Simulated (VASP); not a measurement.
Write the native input for VASP 6.6.1 that does the following.

- Task: single point
- Functional: PBE
- Potentials or basis: VASP PAW PBE potentials, release 64 (S, Na_pv)
- Cutoff: 500 eV
- k mesh: 6 × 6 × 6
- Occupations: fermi-dirac, width 0.05 eV
- Spin: no spin polarisation
- Dipole correction: no
- Further INCAR settings: ALGO = Normal; EDIFF = 1e-06; NBANDS = 17

The structure of Na2S lies in POSCAR:

```
Na2S
1.0
    0.0000000000      3.2735000000      3.3062350000
    3.2735000000      0.0000000000      3.3062350000
    3.2735000000      3.2735000000      0.0000000000
S Na
1 2
Direct
    0.0000000000      0.0000000000      0.0000000000
    0.7500000000      0.7500000000      0.7500000000
    0.2500000000      0.2500000000      0.2500000000
```

One way to write it, as run:

INCAR

```
SYSTEM = Na2S
  ALGO = Normal
  EDIFF = 1E-6
  ENCUT = 500
  GGA = PE
  GGA_COMPAT = .FALSE.
  ISIF = 2
  ISMEAR = -1
  LASPH = .TRUE.
  LCHARG = .TRUE.
  LELF = .TRUE.
  LREAL = .FALSE.
  LVHAR = .TRUE.
  LWAVE = .FALSE.
  NBANDS = 17
  NELM = 120
  PREC = Accurate
  SIGMA = 0.05
```

KPOINTS

```
k-points
0
G
  6 6 6
  0 0 0
```

Potentials or basis: VASP PAW PBE potentials, release 64 (S, Na_pv).

The run is started by

```console
$ cat potpaw_PBE.64/S/POTCAR potpaw_PBE.64/Na_pv/POTCAR > POTCAR
$ mpirun -np 1 vasp_std > vasp.out
```

Results of the run:

* Pressure: 0.0 GPa
* Band gap on the k mesh: 2.44 eV

Run time: 20 s on 1 thread of Intel(R) Xeon(R) 6975P-C (Granite Rapids), with other jobs on the host, peak memory 0.2 GiB.
